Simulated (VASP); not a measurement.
Se: single point with PBE

The system is Se.

```xyz
3
Lattice="4.3662 0.0000 0.0000 -2.1831 3.7812 0.0000 0.0000 0.0000 4.9536" Properties=species:S:1:pos:R:3 pbc="T T T"
Se    1.6910    2.9289    0.0000
Se   -0.4921    0.8523    3.3024
Se    0.9841    0.0000    1.6512
```

```yaml
Program: VASP 6.6.1
Task: single point
Functional: PBE
Potentials_or_basis: VASP PAW PBE potentials, release 64 (Se)
Cutoff: 520 eV
k_mesh: 7 × 7 × 6
Occupations: gaussian, width 0.015 eV
Spin: no spin polarisation
```

The pressure is 2.9 GPa. The largest force is 0.433 eV/Å and the band gap on the k mesh is 1.21 eV (least direct gap 1.47 eV).

Forces on the atoms (eV/Å):
```
Se  -0.217 -0.375  0.000
Se  -0.217  0.375  0.000
Se   0.433  0.000  0.000
```

Stress tensor (GPa, compression positive):
```
2.30 0.00 0.00
0.00 2.30 0.00
0.00 0.00 4.13
```

Levels at points of the mesh, in eV from the valence-band top:
```
           k point  band 5  band 6  band 7  band 8  band 9  band 10  band 11  band 12  band 13  band 14
(0.00, 0.00, 0.00)   -3.84   -3.76   -2.05   -2.05   -0.42     1.88     1.88     2.17     6.17     6.49
(0.00, 0.00, 0.50)   -3.39   -3.39   -1.55   -1.55   -1.13     1.21     1.21     1.28     6.26     7.25
```

Run time: 18 s on 1 thread of Intel(R) Xeon(R) 6975P-C (Granite Rapids), with other jobs on the host, peak memory 0.2 GiB.

A k mesh can miss the band edges.
